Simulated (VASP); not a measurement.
Wanted: the native input for a VASP 6.6.1 run.

* Task: relaxation of cell and atoms
* Functional: PBE
* Potentials or basis: VASP PAW PBE potentials, release 64 (Rb_sv, Zr_sv, Si)
* Cutoff: 500 eV
* k mesh: 4 × 4 × 2
* Occupations: gaussian, width 0.2 eV
* Spin: no spin polarisation
* Dipole correction: no
* Further INCAR settings: ALGO = Normal; EDIFF = 1e-07; IBRION = 2; EDIFFG = -0.08; NSW = 36; ISIF = 3

The structure of RbZr2Si3 lies in POSCAR:

```
RbZr2Si3
1.0
    4.2432660900      0.0000000000      0.0000000000
   -2.1216330500      3.6747762300      0.0000000000
    0.0000000000      0.0000000000      7.5882560400
Rb Zr Si
1 2 3
Direct
    0.0000000000      0.0000000000      0.5000000000
    0.0000000000      0.0000000000      0.1367505200
    0.0000000000      0.0000000000      0.8632494800
    0.5000000000      0.0000000000      0.5000000000
    0.0000000000      0.5000000000      0.5000000000
    0.5000000000      0.5000000000      0.5000000000
```

The cell was generated, and may not be a known phase.

These files were run (other wordings do the same):

INCAR

```
ALGO = Normal
EDIFF = 1E-7
EDIFFG = -0.08
ENCUT = 500
GGA = PE
GGA_COMPAT = False
IBRION = 2
ISIF = 3
ISMEAR = 0
LASPH = True
LCHARG = False
LREAL = False
LWAVE = False
NELM = 120
NELMIN = 4
NSW = 36
PREC = Accurate
SIGMA = 0.2
```

KPOINTS

```
k-points
0
Gamma
  4 4 2
```

Potentials or basis: VASP PAW PBE potentials, release 64 (Rb_sv, Zr_sv, Si).

Launch:

```console
$ cat potpaw_PBE.64/Rb_sv/POTCAR potpaw_PBE.64/Zr_sv/POTCAR potpaw_PBE.64/Si/POTCAR > POTCAR
$ mpirun -np 1 vasp_std > vasp.out
```

Results of the run:

```json
{"Relaxed volume": "37.03 Å³/atom", "Relaxed cell": "a = 5.718 Å, b = 5.718 Å, c = 7.847 Å, α = 90.00°, β = 90.00°, γ = 120.00°", "Space group after relaxing (to 0.1 Å)": "P6/mmm (No. 191)", "Energy gained by relaxing": "2460.4 meV/atom", "Ionic steps": "16", "Pressure after relaxing": "0.1 GPa", "Largest force after relaxing": "0.007 eV/Å", "Band gap on the k mesh": "zero (an odd number of electrons rules out a gap without spin polarisation)"}
```

Caveat: the k points lie up to 0.40 Å⁻¹ apart in the final cell, too coarse for converged energies and pressures of a metal; the volume moved by over 15 % at a fixed basis, so the end points are rough; an odd number of electrons without spin polarisation forces a metal; a magnetic or distorted state may lie lower.

Run time: 8.5 min on 1 thread of Intel(R) Xeon(R) Processor (Emerald Rapids), with other jobs on the host, peak memory 0.25 GiB.
